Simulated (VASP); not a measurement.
Write the native input for VASP 6.6.1 that does the following.

- Task: single point
- Functional: PBE
- Potentials or basis: VASP PAW PBE potentials, release 64 (Nd, H)
- Cutoff: 600 eV
- k mesh: 4 × 4 × 4
- Occupations: gaussian, width 0.1 eV
- Spin: no spin polarisation
- Dipole correction: no
- Further INCAR settings: ALGO = Normal; EDIFF = 1e-06; NBANDS = 16

The structure of NdH3 lies in POSCAR:

```
NdH3
1.0
    4.4892655095      0.0000000000      0.0000000000
    0.0000000000      4.4892655095      0.0000000000
    0.0000000000      0.0000000000      4.4892655095
Nd H
1 3
Direct
    0.0000000000      0.0000000000      0.0000000000
    0.5000000000      0.0000000000      0.0000000000
    0.0000000000      0.5000000000      0.0000000000
    0.0000000000      0.0000000000      0.5000000000
```

The cell was generated, and may not be a known phase.

These files were run (other wordings do the same):

INCAR

```
  ALGO = Normal
  EDIFF = 1E-6
  ENCUT = 600
  GGA = PE
  GGA_COMPAT = F
  ISIF = 2
  ISMEAR = 0
  LASPH = T
  LCHARG = F
  LMAXMIX = 6
  LREAL = F
  LWAVE = F
  NBANDS = 16
  NELM = 200
  PREC = Accurate
  SIGMA = 0.1
```

KPOINTS

```
k-points
0
Gamma
  4 4 4
```

Potentials or basis: VASP PAW PBE potentials, release 64 (Nd, H).

Run with:

```sh
$ cat potpaw_PBE.64/Nd/POTCAR potpaw_PBE.64/H/POTCAR > POTCAR
$ mpirun -np 1 vasp_std > vasp.out
```

It gave:

```yaml
Pressure: -0.8 GPa
Band_gap_on_the_k_mesh: zero (an odd number of electrons rules out a gap without spin polarisation)
```

Caveat: spin-orbit coupling is left out, which moves the levels of the heavy elements; an odd number of electrons without spin polarisation forces a metal; a magnetic or distorted state may lie lower; semilocal functionals describe open f shells poorly, which spoils levels, moments and volumes.

Wall time 66 s on 1 thread of Intel Xeon 8259CL, on a shared host, peak memory 0.22 GiB.
